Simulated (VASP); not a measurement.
Write the native input for VASP 6.6.1 that does the following.

| Property | Result |
| --- | --- |
| Task | single point |
| Functional | PBE |
| Potentials or basis | VASP PAW PBE potentials, release 64 (Rb_sv) |
| Cutoff | 520 eV |
| k mesh | 10 × 10 × 10 |
| Occupations | fermi-dirac, width 0.08 eV |
| Spin | no spin polarisation |
| Dipole correction | no |
| Further INCAR settings | ALGO = Normal; EDIFF = 1e-07; NBANDS = 10 |

The structure of Rb lies in POSCAR:

```
Rb
1.0
   -2.6260186644      2.6260186644      2.6260186644
    2.6260186644     -2.6260186644      2.6260186644
    2.6260186644      2.6260186644     -2.6260186644
Rb
1
Direct
    0.0000000000      0.0000000000      0.0000000000
```

These files were run (other wordings do the same):

INCAR

```
SYSTEM = Rb
PREC     = Accurate       ! precision mode
ENCUT    = 520            ! plane-wave cutoff, eV
EDIFF    = 1E-7           ! SCF threshold, eV
ISMEAR   = -1             ! smearing method
SIGMA    = 0.08           ! smearing width, eV
LREAL    = .False.        ! projectors in reciprocal space
LASPH    = .True.         ! aspherical terms in the spheres
NELM     = 60             ! most SCF steps
ALGO     = Normal         ! electronic algorithm
ISIF     = 2              ! what is computed and relaxed
LWAVE    = .False.        ! write WAVECAR
LCHARG   = .False.        ! write CHGCAR
GGA      = PE             ! functional
NBANDS   = 10             ! bands
```

KPOINTS

```
regular mesh
0
Gamma
  10 10 10
  0 0 0
```

Potentials or basis: VASP PAW PBE potentials, release 64 (Rb_sv).

The run is started by

```sh
$ cat potpaw_PBE.64/Rb_sv/POTCAR > POTCAR
$ mpirun -np 1 vasp_std > vasp.out
```

Results of the run:

```
Pressure               : 1.0 GPa
Band gap on the k mesh : zero (an odd number of electrons rules out a gap without spin polarisation)
```

It took 11 s on 1 thread of Intel(R) Xeon(R) 6975P-C (Granite Rapids), on a shared host, peak memory 0.21 GiB.
